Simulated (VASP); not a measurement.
# AlPH2: single point with PBE+D3(BJ)

AlPH2, a slab with vacuum:

```
Al P H
1.0
     3.90644    0.00000    0.00000
    -1.95322    3.38308    0.00000
     0.00000    0.00000   32.00000
Al P H
1 1 2
Direct
  0.33333 0.66667 0.51219
  0.66667 0.33333 0.48745
  0.33333 0.66667 0.56175
  0.66667 0.33333 0.44299
```

| Property | Result |
| --- | --- |
| Program | VASP 6.6.1 |
| Task | single point |
| Functional | PBE |
| Dispersion | D3(BJ) |
| Potentials or basis | VASP PAW PBE potentials, release 64 (Al, P, H) |
| Cutoff | 400 eV |
| k mesh | 6 × 6 × 1 |
| Occupations | gaussian, width 0.1 eV |
| Spin | no spin polarisation |
| Dipole correction | yes |
| Further INCAR settings | ALGO = Normal; EDIFF = 1e-06; NBANDS = 13; NELMDL = -8 |

* Largest force: 0.021 eV/Å
* Band gap on the k mesh: 3.19 eV, direct
* Dispersion energy per atom: -0.087 eV

Forces on the atoms (eV/Å):
```
Al   0.000  0.000 -0.011
P    0.000  0.000 -0.016
H    0.000  0.000  0.007
H    0.000  0.000  0.021
```

Levels at points of the mesh, in eV from the valence-band top:
```
           k point  band 3  band 4  band 5  band 6  band 7  band 8
(0.00, 0.00, 0.00)   -1.55    0.00    0.00    3.19    4.04    5.03
(0.50, 0.00, 0.00)   -3.75   -1.24   -1.02    3.31    4.36    5.29
```

Wall time 120 s on 1 thread of AMD EPYC 7R43 64-Core Processor (Zen 3), with other jobs on the host, peak memory 0.35 GiB.
